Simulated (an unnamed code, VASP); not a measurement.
CoGe3 in VASP and in the unnamed code

File INCAR:

```
SYSTEM = CoGe3
  ALGO = Normal
  EDIFF = 1E-6
  EDIFFG = -0.01
  ENCUT = 600
  GGA = PE
  IBRION = 2
  ISIF = 3
  ISMEAR = 0
  ISPIN = 2
  KPAR = 4
  LASPH = .True.
  LCHARG = .False.
  LMAXMIX = 4
  LORBIT = 11
  LREAL = .False.
  LWAVE = .False.
  MAGMOM = 0 0 0 0 0 0 2 -2
  NELM = 150
  NSW = 80
  PREC = Accurate
  SIGMA = 0.1
```

KPOINTS

```
k-points
0
Gamma
  10 10 5
  0 0 0
```

Contents of POSCAR:

```
CoGe3
1.0
    3.9922210234      0.0000000000      0.0000000000
    0.0000000000      3.9922210234      0.0000000000
    0.0000000000      0.0000000000      7.9844420468
Ge Co
6 2
Direct
    0.0000000000      0.5000000000      0.2500000000
    0.5000000000      1.0000000000      0.2500000000
    0.5000000000      0.5000000000      0.0000000000
    0.0000000000      0.5000000000      0.7500000000
    0.5000000000      1.0000000000      0.7500000000
    0.5000000000      0.5000000000      0.5000000000
    1.0000000000      1.0000000000      1.0000000000
    1.0000000000      1.0000000000      0.5000000000
```

Input for the unnamed code:

```yaml
crystal:
  lattice:
    - [3.9922210234, 0.0, 0.0]
    - [0.0, 3.9922210234, 0.0]
    - [0.0, 0.0, 7.9844420468]
  atoms:
    - { symbol: Ge, position: [0.0, 0.5, 0.25] }
    - { symbol: Ge, position: [0.5, 1.0, 0.25] }
    - { symbol: Ge, position: [0.5, 0.5, 0.0] }
    - { symbol: Co, position: [1.0, 1.0, 1.0], spin: 2.0 }
    - { symbol: Ge, position: [0.0, 0.5, 0.75] }
    - { symbol: Ge, position: [0.5, 1.0, 0.75] }
    - { symbol: Ge, position: [0.5, 0.5, 0.5] }
    - { symbol: Co, position: [1.0, 1.0, 0.5], spin: -2.0 }
basis:
  ecutwfc: 420
kpoints:
  mp_grid: { grid: [10, 10, 5] }
hamiltonian:
  xc: pbe
scf:
  occupations: { method: gaussian, width: 0.1 }
  lower_state_search: "off"
output:
  forces: true
  stress: true
  eigenvalues: true
  populations: true
magnetization:
  spin_polarized: true
relax:
  adjacent_minimum: "off"
  f_tol: 0.01
  max_steps: 60
  cell: { stress_tol: 0.05 }
```

Alike in both runs: task relaxation of cell and atoms; functional PBE; k mesh 10 × 10 × 5; occupations gaussian, width 0.1 eV; collinear spin.

|  | VASP | unnamed code |
| --- | --- | --- |
| version | VASP 6.6.1 | unnamed code |
| potentials or method | VASP PAW PBE potentials, release 64 (Ge_d, Co) | scalar-relativistic, plane waves, PAW |
| plane-wave cutoff (eV) | 600 | 420 |
| valence electrons in the cell | 102 | 118 |

```tsv
	VASP	unnamed code	unnamed code less VASP
gap on the k mesh at the Fermi level, each at its own relaxed structure (eV)	none	none	-
net moment per atom (μB)	0.00	0.00	0.000
size of the moment on the site where the two differ most (μB)	1.22	1.25	+0.033
relaxed volume (Å³/atom)	16.20	16.19	-0.004
```

Site moments also hang on the region over which each program counts them. A gap of «none» marks a metal or a gap that the smearing closes. VASP's potentials hold 102 valence electrons a cell and the unnamed code's 118, so a difference there can come from the potentials and not from the codes.

Cost of the runs:

|  | VASP | unnamed code |
| --- | --- | --- |
| wall time | not given | 6.4 min |
| run on | 4 cores (one MPI rank each) | 1 thread |
| processor | Intel Xeon 6975P-C (Granite Rapids) | Arm Neoverse V2 |
| launch command | `mpirun -np 4 vasp_std > vasp.out` | `dft run input.yaml --threads 1 --pin off --max-ram 2560MiB --backend cpu --events-out ev --progress --plain --runs-dir out` |

Each time is that of a single run on a host shared with other jobs, which can slow it. The unnamed code's time covers its whole relaxation, of 8 steps. The unnamed code was a development build. These times show the scale of the cost.
